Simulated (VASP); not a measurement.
# TiAl3 (Cmcm) in VASP: single point with PBEsol

Aim: the single point of TiAl3 with PBEsol.

Everything below comes from runs of VASP 6.6.1. Logs are shortened: lines on timing, memory, paths and dates and some standing lists are left out, and cuts for length are marked.

## Step 1: The cell of the first run

Symmetry: Cmcm, No. 63, orthorhombic system. Conventional cell: a = 5.584 Å, b = 5.584 Å, c = 7.897 Å, α = 90.00°, β = 90.00°, γ = 90.00°. Within 3.6 Å of Ti (site symmetry m2m) lie 12 Al at 2.77 to 2.82 Å. Within 3.7 Å of Al (site symmetry m2m) lie 8 Al at 2.77 to 2.81 Å and 4 Ti at 2.78 to 2.80 Å. Al (site symmetry -1) has 4 Ti at 2.77 to 2.82 Å and 8 Al at 2.77 to 2.81 Å within 3.6 Å.

## Step 2: Single point, PBEsol (atoms displaced along a vibrational mode)

INCAR reads:

```
SYSTEM = TiAl3
PREC = Accurate
ENCUT = 520
EDIFF = 1E-6
ISMEAR = 0
SIGMA = 0.15
LREAL = .False.
LASPH = .True.
NELM = 100
ALGO = Fast
ISIF = 2
LWAVE = .False.
LCHARG = .True.
GGA = PS
LELF = .True.
LVHAR = .True.
NBANDS = 31
```

KPOINTS reads:

```
Automatic mesh
0
Gamma
  12 12 6
  0 0 0
```

POSCAR reads:

```
TiAl3
1.0
    3.9483448101      0.0000000000      0.0000000000
    0.0000000000      3.9483448101      0.0000000000
    0.0000000000      0.0000000000      7.8966896202
Ti Al
2 6
Direct
    0.0089544710      0.0089544710      0.0000000000
   -0.0089544710     -0.0089544710      0.5000000000
    0.4923803352      0.4923803352      0.5000000000
    0.5076196648      0.5076196648      0.0000000000
    0.5000000000      0.0000000000      0.2500000000
    0.5000000000      0.0000000000      0.7500000000
    0.0000000000      0.5000000000      0.2500000000
    0.0000000000      0.5000000000      0.7500000000
```

Potentials or basis: VASP PAW PBE potentials, release 64 (Ti_sv, Al).

On the command line:

```console
$ cat potpaw_PBE.64/Ti_sv/POTCAR potpaw_PBE.64/Al/POTCAR > POTCAR
$ mpirun -np 1 vasp_std > vasp.out
```

OUTCAR:

```text
SYSTEM = TiAl3
   PREC = Accurate
   ENCUT = 520
   EDIFF = 1E-6
   ISMEAR = 0
   LREAL = .False.
   LASPH = .True.
   NELM = 100
   ISIF = 2
   GGA = PS

 ion  position               nearest neighbor table
   1  0.009  0.009  0.000-   5 2.77   6 2.77   7 2.77   8 2.77   4 2.78   4 2.79   4 2.79   4 2.80
                             7 2.82   5 2.82   6 2.82   8 2.82
   2  0.991  0.991  0.500-   5 2.77   6 2.77   7 2.77   8 2.77   3 2.78   3 2.79   3 2.79   3 2.80
                             5 2.82   7 2.82   8 2.82   6 2.82
   3  0.492  0.492  0.500-   5 2.77   6 2.77   7 2.77   8 2.77   2 2.78   2 2.79   2 2.79   2 2.80
                             7 2.81   8 2.81   5 2.81   6 2.81
   4  0.508  0.508  0.000-   5 2.77   6 2.77   7 2.77   8 2.77   1 2.78   1 2.79   1 2.79   1 2.80
                             5 2.81   6 2.81   7 2.81   8 2.81
   5  0.500  0.000  0.250-   1 2.77   2 2.77   3 2.77   4 2.77   7 2.79   7 2.79   7 2.79   7 2.79
                             3 2.81   4 2.81   1 2.82   2 2.82
   6  0.500  0.000  0.750-   1 2.77   2 2.77   3 2.77   4 2.77   8 2.79   8 2.79   8 2.79   8 2.79
                             3 2.81   4 2.81   1 2.82   2 2.82
   7  0.000  0.500  0.250-   1 2.77   2 2.77   3 2.77   4 2.77   5 2.79   5 2.79   5 2.79   5 2.79
                             4 2.81   3 2.81   1 2.82   2 2.82
   8  0.000  0.500  0.750-   1 2.77   2 2.77   3 2.77   4 2.77   6 2.79   6 2.79   6 2.79   6 2.79
                             4 2.81   3 2.81   1 2.82   2 2.82

  LATTYP: Found a simple tetragonal cell.
 ALAT       =     3.9483448101
 C/A-ratio  =     2.0000000000

  Lattice vectors:

 A1 = (   3.9483448101,   0.0000000000,   0.0000000000)
 A2 = (   0.0000000000,   3.9483448101,   0.0000000000)
 A3 = (   0.0000000000,   0.0000000000,   7.8966896202)

Analysis of symmetry for initial positions (statically):
=====================================================================
 Subroutine PRICEL returns:
 Original cell was already a primitive cell.

 Routine SETGRP: Setting up the symmetry group for a
 simple tetragonal supercell.

 Subroutine GETGRP returns: Found  8 space group operations
 (whereof  4 operations were pure point group operations)
 out of a pool of 16 trial point group operations.

The static configuration has the point symmetry C_2v.
 The point group associated with its full space group is D_2h.

Analysis of symmetry for dynamics (positions and initial velocities):
=====================================================================
 Subroutine PRICEL returns:
 Original cell was already a primitive cell.

 Routine SETGRP: Setting up the symmetry group for a
 simple tetragonal supercell.

 Subroutine GETGRP returns: Found  8 space group operations
 (whereof  4 operations were pure point group operations)
 out of a pool of 16 trial point group operations.

The dynamic configuration has the point symmetry C_2v.
 The point group associated with its full space group is D_2h.

 Subroutine INISYM returns: Found  8 space group operations
 (whereof  4 operations are pure point group operations),
 and found     1 'primitive' translations

----------------------------------------------------------------------------------------

                                     Primitive cell

  volume of cell :     123.1049

  direct lattice vectors                    reciprocal lattice vectors
     3.948344810  0.000000000  0.000000000     0.253270686  0.000000000  0.000000000
     0.000000000  3.948344810  0.000000000     0.000000000  0.253270686  0.000000000
     0.000000000  0.000000000  7.896689620     0.000000000  0.000000000  0.126635343

  length of vectors
     3.948344810  3.948344810  7.896689620     0.253270686  0.253270686  0.126635343

  position of ions in fractional coordinates (direct lattice)
     0.008954471  0.008954471  0.000000000
     0.991045529  0.991045529  0.500000000
     0.492380335  0.492380335  0.500000000
     0.507619665  0.507619665  0.000000000
     0.500000000  0.000000000  0.250000000
     0.500000000  0.000000000  0.750000000
     0.000000000  0.500000000  0.250000000
     0.000000000  0.500000000  0.750000000

  ion indices of the primitive-cell ions
   primitive index   ion index
                 1           1
                 2           2
                 3           3
                 4           4
                 5           5
                 6           6
                 7           7
                 8           8

----------------------------------------------------------------------------------------

 KPOINTS: Automatic mesh

Automatic generation of k-mesh.
 Grid dimensions read from file:
 generate k-points for:   12   12    6

 Generating k-lattice:

  Cartesian coordinates                     Fractional coordinates (reciprocal lattice)
     0.021105891  0.000000000  0.000000000     0.083333333  0.000000000  0.000000000
     0.000000000  0.021105891  0.000000000     0.000000000  0.083333333  0.000000000
     0.000000000  0.000000000  0.021105891     0.000000000  0.000000000  0.166666667

  Length of vectors
     0.021105891  0.021105891  0.021105891

  Shift w.r.t. Gamma in fractional coordinates (k-lattice)
     0.000000000  0.000000000  0.000000000

 Subroutine IBZKPT returns following result:
 ===========================================

 Found    172 irreducible k-points:

 Following reciprocal coordinates:
            Coordinates               Weight
  0.000000  0.000000  0.000000      1.000000
  0.083333  0.000000  0.000000      4.000000
  0.166667  0.000000  0.000000      4.000000
  0.250000  0.000000  0.000000      4.000000
  0.333333  0.000000  0.000000      4.000000
  0.416667  0.000000  0.000000      4.000000
[... 16 lines left out ...]
  0.333333  0.166667  0.000000      4.000000
 -0.166667  0.333333  0.000000      4.000000
 [... further k-points ...]
   k-points           NKPTS =    172   k-points in BZ     NKDIM =    172   number of bands    NBANDS=     31
   number of dos      NEDOS =    301   number of ions     NIONS =      8
   total plane-waves  NPLWV =  54000
   dimension x,y,z NGX =    30 NGY =   30 NGZ =   60
   dimension x,y,z NGXF=    60 NGYF=   60 NGZF=  120
   ions per type =               2   6
   NGX,Y,Z   is equivalent  to a cutoff of  12.63, 12.63, 12.63 a.u.
   NGXF,Y,Z  is equivalent  to a cutoff of  25.26, 25.26, 25.26 a.u.
 SYSTEM =  TiAl3
   PREC   = accura    normal or accurate (medium, high low for compatibility)
   ISTART =      0    job   : 0-new  1-cont  2-samecut
   ICHARG =      2    charge: 1-file 2-atom 10-const
   ISPIN  =      1    spin polarized calculation?
   LNONCOLLINEAR =      F non collinear calculations
   LSORBIT =      F    spin-orbit coupling
   LASPH  =      T    aspherical Exc in radial PAW
   ENCUT  =  520.0 eV  38.22 Ry    6.18 a.u.   7.34  7.34 14.68*2*pi/ulx,y,z
   NELM   =    100;   NELMIN=  2; NELMDL= -5     # of ELM steps
   EDIFF  = 0.1E-05   stopping-criterion for ELM
   LREAL  =      F    real-space projection
   EDIFFG = 0.1E-04   stopping-criterion for IOM
   NSW    =      0    number of steps for IOM
   IBRION =     -1    ionic relax: 0-MD 1-quasi-New 2-CG
   NFREE  =      0    steps in history (QN), initial steepest desc. (CG)
   ISIF   =      2    stress and relaxation
   ISYM   =      2    0-nonsym 1-usesym 2-fastsym
   POTIM  = 0.5000    time-step for ionic-motion
   TEBEG  =    0.0;   TEEND  =   0.0 temperature during run
   PSTRESS=    0.0 pullay stress
   NELECT =      42.0000    total number of electrons
   NUPDOWN=      -1.0000    fix difference up-down
   EMIN   =  10.00;   EMAX   =-10.00  energy-range for DOS
   EFERMI =   0.00;   METHOD = LEGACY
   ISMEAR =     0;   SIGMA  =   0.15  broadening in eV -4-tet -1-fermi 0-gaus
   EFERMI_NEDOS =   21; number of points for ismear=-14 and -15
   IALGO  =     68    algorithm
   IMIX   =      4    mixing-type and parameters
     AMIX     =   0.40;   BMIX     =  1.00
     AMIX_MAG =   1.60;   BMIX_MAG =  1.00
  volume/ion in A,a.u.               =      15.39       103.84
  Fermi-wavevector in a.u.,A,eV,Ry     =   1.143930  2.161715 17.804261  1.308576
  Thomas-Fermi vector in A             =   2.280624
   LORBIT       =      0    0 simple, 1 ext, 2 COOP (PROOUT), +10 PAW based schemes
   GGA     = PS    functional components
   LHFCALC =     F    Hartree Fock is set to
   AEXX    =    0.0000 exact exchange contribution
   IVDW    =     0    specifies the selected vdW correction
   LEPSILON=     F    determine dielectric tensor
   LRPA    =     F    only Hartree local field effects (RPA)
 non-spin polarized calculation
 RMM-DIIS sequential band-by-band and
 Gauss-broadening in eV      SIGMA  =   0.15
  energy-cutoff  :      520.00
  volume of cell :      123.10
 maximum number of plane-waves:      3348
 NGX is ok and might be reduce to    30

 number of electron      42.0000004 magnetization

 Free energy of the ion-electron system (eV)
  ---------------------------------------------------
  ext. energy  EPLUGINS =         0.00000000
  ---------------------------------------------------
  free energy    TOTEN  =       -44.24429932 eV

  energy without entropy =      -44.18804066  energy(sigma->0) =      -44.21616999

 E-fermi :   9.1126     XC(G=0): -10.9371

 val. band max:        9.1090773709   @ k =   0.2500   0.0000   0.3333
 cond. band min:       9.1155890453   @ k =   0.5000   0.0833   0.0000
 fundamental gap:      0.0065116743
 Fermi energy:         9.1126224016

 k-point     1 :       0.0000    0.0000    0.0000
  band No.  band energies     occupation
      1     -47.5976      2.00000
      2     -47.5968      2.00000
      3     -24.0266      2.00000
      4     -24.0073      2.00000
      5     -24.0058      2.00000
      6     -24.0058      2.00000
[... 23 lines left out ...]
     30      12.2610      0.00000
     31      12.2711      0.00000

 k-point     2 :       0.0833    0.0000    0.0000
  band No.  band energies     occupation
      1     -47.5976      2.00000
      2     -47.5967      2.00000
      3     -24.0264      2.00000
      4     -24.0083      2.00000
      5     -24.0067      2.00000
      6     -24.0061      2.00000
[... 23 lines left out ...]
     30      12.1594      0.00000
     31      12.5385      0.00000

 k-point     3 :       0.1667    0.0000    0.0000
  band No.  band energies     occupation
      1     -47.5974      2.00000
      2     -47.5966      2.00000
      3     -24.0259      2.00000
      4     -24.0120      2.00000
      5     -24.0102      2.00000
      6     -24.0061      2.00000
[... 23 lines left out ...]
     30      11.8441      0.00000
     31      12.4454      0.00000

 k-point     4 :       0.2500    0.0000    0.0000
  band No.  band energies     occupation
      1     -47.5972      2.00000
      2     -47.5964      2.00000
      3     -24.0253      2.00000
      4     -24.0172      2.00000
      5     -24.0151      2.00000
      6     -24.0057      2.00000
[... 23 lines left out ...]
     30      11.7487      0.00000
     31      11.7733      0.00000

 k-point     5 :       0.3333    0.0000    0.0000
  band No.  band energies     occupation
      1     -47.5970      2.00000
      2     -47.5961      2.00000
      3     -24.0246      2.00000
      4     -24.0225      2.00000
      5     -24.0201      2.00000
      6     -24.0054      2.00000
[... 23 lines left out ...]
     30      12.0426      0.00000
     31      12.5524      0.00000
[... 542 lines left out ...]
     30      11.9748      0.00000
     31      12.4098      0.00000

 k-point    22 :      -0.1667    0.2500    0.0000
  band No.  band energies     occupation
      1     -47.5970      2.00000
      2     -47.5962      2.00000
      3     -24.0246      2.00000
      4     -24.0167      2.00000
      5     -24.0146      2.00000
      6     -24.0109      2.00000
[... 23 lines left out ...]
     30      11.9685      0.00000
     31      12.4101      0.00000

 k-point    23 :       0.3333    0.1667    0.0000
  band No.  band energies     occupation
      1     -47.5968      2.00000
      2     -47.5960      2.00000
      3     -24.0239      2.00000
      4     -24.0220      2.00000
      5     -24.0196      2.00000
      6     -24.0104      2.00000
[... 23 lines left out ...]
     30      11.6526      0.00000
     31      12.3264      0.00000

 k-point    24 :      -0.1667    0.3333    0.0000
  band No.  band energies     occupation
      1     -47.5968      2.00000
      2     -47.5960      2.00000
      3     -24.0239      2.00000
      4     -24.0219      2.00000
      5     -24.0195      2.00000
      6     -24.0105      2.00000
[... 23 lines left out ...]
     30      11.6540      0.00000
     31      12.3179      0.00000

 [... further k-points ...]

------------------------ aborting loop because EDIFF is reached ----------------------------------------

  FORCE on cell =-STRESS in cart. coord.  units (eV):
  Direction    XX          YY          ZZ          XY          YZ          ZX
  --------------------------------------------------------------------------------------
  -------------------------------------------------------------------------------------
  Total        0.1413951      0.1413951      0.2244145      0.0053775      0.0000000      0.0000000
  in kB        1.8402198      1.8402198      2.9206955      0.0699866      0.0000000      0.0000000
  external PRESSURE =       2.2003784 kB  Pullay stress =       0.0000000 kB

 VOLUME and BASIS-vectors are now :
 -----------------------------------------------------------------------------
  energy-cutoff  :      520.00
  volume of cell :      123.10
      direct lattice vectors                 reciprocal lattice vectors
     3.948344810  0.000000000  0.000000000     0.253270686  0.000000000  0.000000000
     0.000000000  3.948344810  0.000000000     0.000000000  0.253270686  0.000000000
     0.000000000  0.000000000  7.896689620     0.000000000  0.000000000  0.126635343

 POSITION                                       TOTAL-FORCE (eV/Angst)
 -----------------------------------------------------------------------------------
      0.03536      0.03536      0.00000        -0.202821     -0.202821      0.000000
      3.91299      3.91299      3.94834         0.202821      0.202821      0.000000
      1.94409      1.94409      3.94834         0.097415      0.097415      0.000000
      2.00426      2.00426      0.00000        -0.097415     -0.097415      0.000000
      1.97417      0.00000      1.97417        -0.000000      0.000000     -0.000000
      1.97417      0.00000      5.92252        -0.000000      0.000000      0.000000
      0.00000      1.97417      1.97417        -0.000000      0.000000     -0.000000
      0.00000      1.97417      5.92252        -0.000000      0.000000      0.000000
 -----------------------------------------------------------------------------------
    total drift:                                0.000000     -0.000000      0.000000

  FREE ENERGIE OF THE ION-ELECTRON SYSTEM (eV)
  ---------------------------------------------------
  free  energy   TOTEN  =       -44.2442993235 eV

  energy  without entropy=      -44.1880406602  energy(sigma->0) =      -44.21616999
```

Wall time 60 min (1 thread of Intel Xeon 8259CL, shared host); peak memory 0.58 GiB.

What came out:

- Free energy: -44.2443 eV
- Pressure: 0.2 GPa
- Largest force: 0.287 eV/Å
- Band gap on the k mesh: zero (bands 21 and 22 overlap by 2.95 eV)

Forces in eV/Å, atoms in the order of the input:
```
Ti  -0.203 -0.203  0.000
Ti   0.203  0.203  0.000
Al   0.097  0.097  0.000
Al  -0.097 -0.097  0.000
Al   0.000  0.000  0.000
Al   0.000  0.000  0.000
Al   0.000  0.000  0.000
Al   0.000  0.000  0.000
```

Caveat: the cell differs from its parent crystal (atoms displaced along a vibrational mode); the PAW data sets were made with another functional, which shifts forces and pressure a little.
